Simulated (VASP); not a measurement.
A run of VASP 6.6.1:

Contents of INCAR:

```
SYSTEM = BP
ALGO     = Normal         ! electronic algorithm
EDIFF    = 1E-6           ! SCF threshold, eV
ENCUT    = 500            ! plane-wave cutoff, eV
GGA      = PE             ! functional
GGA_COMPAT= .FALSE.      
ISIF     = 2              ! what is computed and relaxed
ISMEAR   = 0              ! smearing method
LASPH    = .TRUE.         ! aspherical terms in the spheres
LCHARG   = .FALSE.        ! write CHGCAR
LREAL    = .FALSE.        ! projectors in reciprocal space
LWAVE    = .FALSE.        ! write WAVECAR
NBANDS   = 11             ! bands
NELM     = 120            ! most SCF steps
PREC     = Accurate       ! precision mode
SIGMA    = 0.01           ! smearing width, eV
```

The input KPOINTS:

```
k-points
0
G
  4 4 4
  0 0 0
```

File POSCAR:

```
BP
1.0
    0.0000000000      2.2690000000      2.2690000000
    2.2690000000      0.0000000000      2.2690000000
    2.2690000000      2.2690000000      0.0000000000
B P
1 1
Direct
    0.0000000000      0.0000000000      0.0000000000
    0.7500000000      0.7500000000      0.7500000000
```

Potentials or basis: VASP PAW PBE potentials, release 64 (B, P).

Run with:

```bash
$ cat potpaw_PBE.64/B/POTCAR potpaw_PBE.64/P/POTCAR > POTCAR
$ mpirun -np 1 vasp_std > vasp.out
```

Hardware: 1 thread of AMD EPYC 7R13 Processor (Zen 3), on a shared host.

Task: Estimate the wall time of this run.

Result: Run time: 2.5 s on 1 thread of AMD EPYC 7R13 Processor (Zen 3), on a shared host, peak memory 0.1 GiB. Counts: scf iterations 13, k points 8.
